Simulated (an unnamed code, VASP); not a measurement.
## Two plane-wave programs on YN

```
Y N
1.0
     0.00000    2.45267    2.45267
     2.45267    0.00000    2.45267
     2.45267    2.45267    0.00000
Y N
1 1
Direct
  0.00000 0.00000 0.00000
  0.50000 0.50000 0.50000
```

Alike in both runs: functional PBE; k mesh 15 × 15 × 15; occupations fermi-dirac, width 0.05 eV; no spin polarisation.

The unnamed code relaxed the structure, and its values are those at the end. VASP's run is a single point on that final structure, the one shown.

|  | VASP | unnamed code |
| --- | --- | --- |
| version | VASP 6.6.1 | unnamed code |
| potentials or method | VASP PAW PBE potentials, release 64 (Y_sv, N) | PAW with the unnamed code's default frozen-core files, scalar-relativistic |
| plane-wave cutoff (eV) | 600 | 420 |
| valence electrons in the cell | 16 | 16 |

VASP gave:

- pressure (GPa): -0.2

**Question.** Which values does the unnamed code return?

**Answer.** Pressure (GPa): 0.0.

With one functional, cell and mesh, what is left measures potentials, basis and numerics.

Run times:

- unnamed code: 13 s of wall time on 1 thread of an Arm Neoverse V2, started by `dft run input.yaml --threads 1 --pin off --max-ram 3584MiB --backend cpu --events-out ev --progress --plain --runs-dir out`.

Each run was timed once on a shared host, so it is rough. The unnamed code's time covers its whole relaxation, of 7 steps. The unnamed code was a development build.
